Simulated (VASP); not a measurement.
# B (P6_3/mmc) in VASP: relaxation of cell and atoms with PBE

Aim: the relaxation of cell and atoms of B with PBE.

Everything below comes from runs of VASP 6.6.1. Logs are shortened: lines on timing, memory, paths and dates and some standing lists are left out, and cuts for length are marked.

### Step 1. The cell of the first run

It takes space group P6_3/mmc (No. 194, hexagonal). The conventional cell has a = 2.100 Å, b = 2.100 Å, c = 3.403 Å, α = 90.00°, β = 90.00°, γ = 120.00°. Within 2.8 Å of B (site symmetry -6m2) lie 12 B at 2.09 to 2.10 Å.

This isn't the form of B at room conditions, which is rhombohedral.

### Step 2. Relaxation of cell and atoms, PBE

INCAR reads:

```
PREC     = Accurate       # precision mode
ENCUT    = 500            # plane-wave cutoff, eV
EDIFF    = 1E-7           # SCF threshold, eV
ISMEAR   = -1             # smearing method
SIGMA    = 0.1            # smearing width, eV
LREAL    = F              # projectors in reciprocal space
LASPH    = T              # aspherical terms in the spheres
NELM     = 120            # most SCF steps
ALGO     = Normal         # electronic algorithm
ISIF     = 3              # what is computed and relaxed
LWAVE    = F              # write WAVECAR
LCHARG   = F              # write CHGCAR
GGA      = PE             # functional
IBRION   = 2              # ionic algorithm
NSW      = 60             # ionic steps
EDIFFG   = -0.005         # ionic threshold
GGA_COMPAT= F            
NELMIN   = 4
```

KPOINTS reads:

```
regular mesh
0
Gamma
  21 21 11
```

POSCAR reads:

```
B
1.0
    2.1003865828      0.0000000000      0.0000000000
   -1.0501932914      1.8189881384      0.0000000000
    0.0000000000      0.0000000000      3.4026262641
B
2
Direct
    0.3333333333      0.6666666667      0.2500000000
    0.6666666667      0.3333333333      0.7500000000
```

Potentials or basis: VASP PAW PBE potentials, release 64 (B).

On the command line:

```
$ cat potpaw_PBE.64/B/POTCAR > POTCAR
$ mpirun -np 1 vasp_std > vasp.out
```

OUTCAR:

```text
PREC = Accurate
   ENCUT = 500
   EDIFF = 1E-7
   ISMEAR = -1
   LREAL = F
   LASPH = T
   NELM = 120
   ISIF = 3
   GGA = PE
   IBRION = 2
   NSW = 60
   EDIFFG = -0.005
   NELMIN = 4

 ion  position               nearest neighbor table
   1  0.333  0.667  0.250-   2 2.09   2 2.09   2 2.09   2 2.09   2 2.09   2 2.09
   2  0.667  0.333  0.750-   1 2.09   1 2.09   1 2.09   1 2.09   1 2.09   1 2.09

  LATTYP: Found a hexagonal cell.
 ALAT       =     2.1003865828
 C/A-ratio  =     1.6200000000

  Lattice vectors:

 A1 = (   2.1003865828,   0.0000000000,   0.0000000000)
 A2 = (  -1.0501932914,   1.8189881384,   0.0000000000)
 A3 = (   0.0000000000,   0.0000000000,   3.4026262641)

Analysis of symmetry for initial positions (statically):
=====================================================================
 Subroutine PRICEL returns:
 Original cell was already a primitive cell.

 Routine SETGRP: Setting up the symmetry group for a
 hexagonal supercell.

 Subroutine GETGRP returns: Found 24 space group operations
 (whereof 12 operations were pure point group operations)
 out of a pool of 24 trial point group operations.

The static configuration has the point symmetry D_3d.
 The point group associated with its full space group is D_6h.

Analysis of symmetry for dynamics (positions and initial velocities):
=====================================================================
 Subroutine PRICEL returns:
 Original cell was already a primitive cell.

 Routine SETGRP: Setting up the symmetry group for a
 hexagonal supercell.

 Subroutine GETGRP returns: Found 24 space group operations
 (whereof 12 operations were pure point group operations)
 out of a pool of 24 trial point group operations.

The dynamic configuration has the point symmetry D_3d.
 The point group associated with its full space group is D_6h.

 Subroutine INISYM returns: Found 24 space group operations
 (whereof 12 operations are pure point group operations),
 and found     1 'primitive' translations

----------------------------------------------------------------------------------------

                                     Primitive cell

  volume of cell :      13.0000

  direct lattice vectors                    reciprocal lattice vectors
     2.100386583  0.000000000  0.000000000     0.476102832  0.274878098  0.000000000
    -1.050193291  1.818988138  0.000000000     0.000000000  0.549756196  0.000000000
     0.000000000  0.000000000  3.402626264     0.000000000  0.000000000  0.293890637

  length of vectors
     2.100386583  2.100386583  3.402626264     0.549756196  0.549756196  0.293890637

  position of ions in fractional coordinates (direct lattice)
     0.333333333  0.666666667  0.250000000
     0.666666667  0.333333333  0.750000000

  ion indices of the primitive-cell ions
   primitive index   ion index
                 1           1
                 2           2

----------------------------------------------------------------------------------------

 KPOINTS: regular mesh

Automatic generation of k-mesh.
 Grid dimensions read from file:
 generate k-points for:   21   21   11

 Generating k-lattice:

  Cartesian coordinates                     Fractional coordinates (reciprocal lattice)
     0.022671563  0.013089433  0.000000000     0.047619048  0.000000000  0.000000000
     0.000000000  0.026178866  0.000000000     0.000000000  0.047619048  0.000000000
     0.000000000  0.000000000  0.026717331     0.000000000  0.000000000  0.090909091

  Length of vectors
     0.026178866  0.026178866  0.026717331

  Shift w.r.t. Gamma in fractional coordinates (k-lattice)
     0.000000000  0.000000000  0.000000000

 Subroutine IBZKPT returns following result:
 ===========================================

 Found    288 irreducible k-points:

 Following reciprocal coordinates:
            Coordinates               Weight
  0.000000  0.000000  0.000000      1.000000
  0.047619  0.000000  0.000000      6.000000
  0.095238 -0.000000  0.000000      6.000000
  0.142857 -0.000000  0.000000      6.000000
  0.190476 -0.000000  0.000000      6.000000
  0.238095 -0.000000  0.000000      6.000000
[... 16 lines left out ...]
  0.142857  0.095238  0.000000     12.000000
  0.190476  0.095238  0.000000     12.000000
 [... further k-points ...]
   k-points           NKPTS =    288   k-points in BZ     NKDIM =    288   number of bands    NBANDS=      7
   number of dos      NEDOS =    301   number of ions     NIONS =      2
   total plane-waves  NPLWV =   7168
   dimension x,y,z NGX =    16 NGY =   16 NGZ =   28
   dimension x,y,z NGXF=    32 NGYF=   32 NGZF=   56
   ions per type =               2
   NGX,Y,Z   is equivalent  to a cutoff of  12.66, 12.66, 13.68 a.u.
   NGXF,Y,Z  is equivalent  to a cutoff of  25.33, 25.33, 27.36 a.u.
 SYSTEM =  unknown system
   PREC   = accura    normal or accurate (medium, high low for compatibility)
   ISTART =      0    job   : 0-new  1-cont  2-samecut
   ICHARG =      2    charge: 1-file 2-atom 10-const
   ISPIN  =      1    spin polarized calculation?
   LNONCOLLINEAR =      F non collinear calculations
   LSORBIT =      F    spin-orbit coupling
   LASPH  =      T    aspherical Exc in radial PAW
   ENCUT  =  500.0 eV  36.75 Ry    6.06 a.u.   3.83  3.83  6.20*2*pi/ulx,y,z
   NELM   =    120;   NELMIN=  4; NELMDL= -5     # of ELM steps
   EDIFF  = 0.1E-06   stopping-criterion for ELM
   LREAL  =      F    real-space projection
   EDIFFG = -.5E-02   stopping-criterion for IOM
   NSW    =     60    number of steps for IOM
   IBRION =      2    ionic relax: 0-MD 1-quasi-New 2-CG
   NFREE  =      1    steps in history (QN), initial steepest desc. (CG)
   ISIF   =      3    stress and relaxation
   ISYM   =      2    0-nonsym 1-usesym 2-fastsym
   POTIM  = 0.5000    time-step for ionic-motion
   TEBEG  =    0.0;   TEEND  =   0.0 temperature during run
   PSTRESS=    0.0 pullay stress
   NELECT =       6.0000    total number of electrons
   NUPDOWN=      -1.0000    fix difference up-down
   EMIN   =  10.00;   EMAX   =-10.00  energy-range for DOS
   EFERMI =   0.00;   METHOD = LEGACY
   ISMEAR =    -1;   SIGMA  =   0.10  broadening in eV -4-tet -1-fermi 0-gaus
   EFERMI_NEDOS =   21; number of points for ismear=-14 and -15
   IALGO  =     38    algorithm
   IMIX   =      4    mixing-type and parameters
     AMIX     =   0.40;   BMIX     =  1.00
     AMIX_MAG =   1.60;   BMIX_MAG =  1.00
  volume/ion in A,a.u.               =       6.50        43.86
  Fermi-wavevector in a.u.,A,eV,Ry     =   1.265156  2.390798 21.777758  1.600620
  Thomas-Fermi vector in A             =   2.398424
   LORBIT       =      0    0 simple, 1 ext, 2 COOP (PROOUT), +10 PAW based schemes
   GGA     = PE    functional components
   LHFCALC =     F    Hartree Fock is set to
   AEXX    =    0.0000 exact exchange contribution
   IVDW    =     0    specifies the selected vdW correction
   LEPSILON=     F    determine dielectric tensor
   LRPA    =     F    only Hartree local field effects (RPA)
 conjugate gradient relaxation of ions
 non-spin polarized calculation
  energy-cutoff  :      500.00
  volume of cell :       13.00
 maximum number of plane-waves:       342
 NGX is ok and might be reduce to    16

--------------------------------------- Ionic step        1  -------------------------------------------

 number of electron       6.0000000 magnetization

 Free energy of the ion-electron system (eV)
  ---------------------------------------------------
  ext. energy  EPLUGINS =         0.00000000
  ---------------------------------------------------
  free energy    TOTEN  =       -10.25706132 eV

  energy without entropy =      -10.24255821  energy(sigma->0) =      -10.24980976

------------------------ aborting loop because EDIFF is reached ----------------------------------------

  FORCE on cell =-STRESS in cart. coord.  units (eV):
  Direction    XX          YY          ZZ          XY          YZ          ZX
  --------------------------------------------------------------------------------------
  -------------------------------------------------------------------------------------
  Total       -1.8018995     -1.8018995     -0.7863406      0.0000000      0.0000000      0.0000000
  in kB     -222.0740466   -222.0740466    -96.9120874      0.0000000      0.0000000      0.0000000
  external PRESSURE =    -180.3533935 kB  Pullay stress =       0.0000000 kB
[... 89 lines left out ...]
  FREE ENERGIE OF THE ION-ELECTRON SYSTEM (eV)
  ---------------------------------------------------
  free  energy   TOTEN  =       -10.3387861207 eV

  energy  without entropy=      -10.3256767753  energy(sigma->0) =      -10.33223145

 E-fermi :  10.1885     XC(G=0): -12.5437

 val. band max:       10.1771736346   @ k =   0.2857   0.2857   0.1818
 cond. band min:      10.2060811537   @ k =   0.2857   0.2857   0.2727
 fundamental gap:      0.0289075191
 Fermi energy:        10.1884900150

 k-point     1 :       0.0000    0.0000    0.0000
  band No.  band energies     occupation
      1      -9.8580      2.00000
      2      -7.5728      2.00000
      3      -2.2892      2.00000
      4       4.9239      2.00000
      5      15.5655      0.00000
      6      30.9034      0.00000
      7      39.0435      0.00000
[... 221 lines left out ...]
 k-point    24 :       0.1905    0.0952    0.0000
  band No.  band energies     occupation
      1      -6.5648      2.00000
      2      -4.7665      2.00000
      3       2.5827      2.00000
      4       9.6000      1.99446
      5      18.0692      0.00000
      6      26.4007      0.00000
      7      27.8856      0.00000

 [... further k-points ...]

[... ionic steps 4 to 26 ...]

--------------------------------------- Ionic step       27  -------------------------------------------

 number of electron       5.9999999 magnetization

------------------------ aborting loop because EDIFF is reached ----------------------------------------
[... 67 lines left out ...]
--------------------------------------- Ionic step       29  -------------------------------------------

 number of electron       5.9999999 magnetization

 Free energy of the ion-electron system (eV)
  ---------------------------------------------------
  ext. energy  EPLUGINS =         0.00000000
  ---------------------------------------------------
  free energy    TOTEN  =       -11.63225066 eV

  energy without entropy =      -11.60979256  energy(sigma->0) =      -11.62102161

 E-fermi :   7.4715     XC(G=0): -11.4403

 val. band max:        7.4684341918   @ k =   0.3810  -0.0000   0.2727
 cond. band min:       7.4798169239   @ k =   0.3333   0.2381   0.3636
 fundamental gap:      0.0113827321
 Fermi energy:         7.4715332719

 k-point     1 :       0.0000    0.0000    0.0000
  band No.  band energies     occupation
      1     -10.3768      2.00000
      2      -9.0094      2.00000
      3      -2.4455      2.00000
      4       2.6862      2.00000
      5      11.9715      0.00000
      6      24.1313      0.00000
      7      31.0487      0.00000
[... 221 lines left out ...]
 k-point    24 :       0.1905    0.0952    0.0000
  band No.  band energies     occupation
      1      -7.3957      2.00000
      2      -6.2921      2.00000
      3       1.7054      2.00000
      4       6.6670      1.99936
      5      14.4834      0.00000
      6      20.7871      0.00000
      7      22.0643      0.00000

 [... further k-points ...]

------------------------ aborting loop because EDIFF is reached ----------------------------------------

  FORCE on cell =-STRESS in cart. coord.  units (eV):
  Direction    XX          YY          ZZ          XY          YZ          ZX
  --------------------------------------------------------------------------------------
  -------------------------------------------------------------------------------------
  Total        0.0094871      0.0094871     -0.0076199      0.0000000      0.0000000      0.0000000
  in kB        1.0208709      1.0208709     -0.8199449      0.0000000      0.0000000      0.0000000
  external PRESSURE =       0.4072657 kB  Pullay stress =       0.0000000 kB
[... 17 lines left out ...]
  FREE ENERGIE OF THE ION-ELECTRON SYSTEM (eV)
  ---------------------------------------------------
  free  energy   TOTEN  =       -11.6322506647 eV

  energy  without entropy=      -11.6097925612  energy(sigma->0) =      -11.62102161

 reached required accuracy - stopping structural energy minimisation
```

Wall time 4.5 min (1 thread of Intel Xeon 8481C, shared host); peak memory 0.13 GiB.

What came out:

```
Free energy                           : -11.6323 eV
Relaxed volume                        : 7.44 Å³/atom
Relaxed cell                          : a = 1.713 Å, b = 1.713 Å, c = 5.862 Å, α = 90.00°, β = 90.00°, γ = 120.00°
Space group after relaxing (to 0.1 Å) : P6_3/mmc (No. 194)
Energy gained by relaxing             : 687.6 meV/atom
Ionic steps                           : 29
Pressure after relaxing               : 0.0 GPa
Band gap on the k mesh                : zero (bands 3 and 4 overlap by 9.85 eV)
```

Step by step:
```
step  energy change (eV)  largest force (eV/Å)  pressure (GPa)  volume (Å³)
   1              0.0000                0.0000          -18.04        13.00
   2             -0.0806                0.0000            6.21        11.67
   3             -0.0817                0.0000            3.19        11.80
   4             -0.1260                0.0000            5.52        11.70
   5             -0.2933                0.0000           21.02        11.34
   6             -0.1438                0.0000           86.91        10.34
   7             -0.3551                0.0000           45.27        10.92
   8             -0.3236                0.0000           58.16        10.73
   9             -0.3464                0.0000           51.41        10.82
  10             -0.3510                0.0000           51.80        10.83
  11             -0.3624                0.0000           53.02        10.84
  12             -0.3815                0.0000           55.60        10.87
  13             -0.4018                0.0000           61.19        10.90
  14             -0.4284                0.0000           72.09        10.91
  15             -0.1466                0.0000          127.76        10.73
  16             -0.4552                0.0000           80.77        10.89
  17             -0.4096                0.0000          100.75        10.83
  18             -0.4391                0.0000           94.67        10.85
  19             -0.5116                0.0000           95.25        11.04
  20             -0.5348                0.0000           97.96        11.30
  21             -0.6732                0.0000           86.82        11.57
  22             -1.0034                0.0000           57.68        12.41
  23             -1.3352                0.0000           15.23        14.19
  24             -1.3662                0.0000            3.56        14.91
  25             -1.3671                0.0000            1.63        15.04
  26             -1.3691                0.0000            1.39        15.02
  27             -1.3736                0.0000            0.70        14.95
  28             -1.3736                0.0000           -0.61        14.82
  29             -1.3752                0.0000            0.04        14.89
```

Final structure:
```
B
1.0
     1.71253    0.00000    0.00000
    -0.85627    1.48310    0.00000
     0.00000    0.00000    5.86226
B
2
Direct
  0.33333 0.66667 0.25000
  0.66667 0.33333 0.75000
```

Caveat: a cell axis changed by over 15 % at a fixed basis, so the end point is rough.
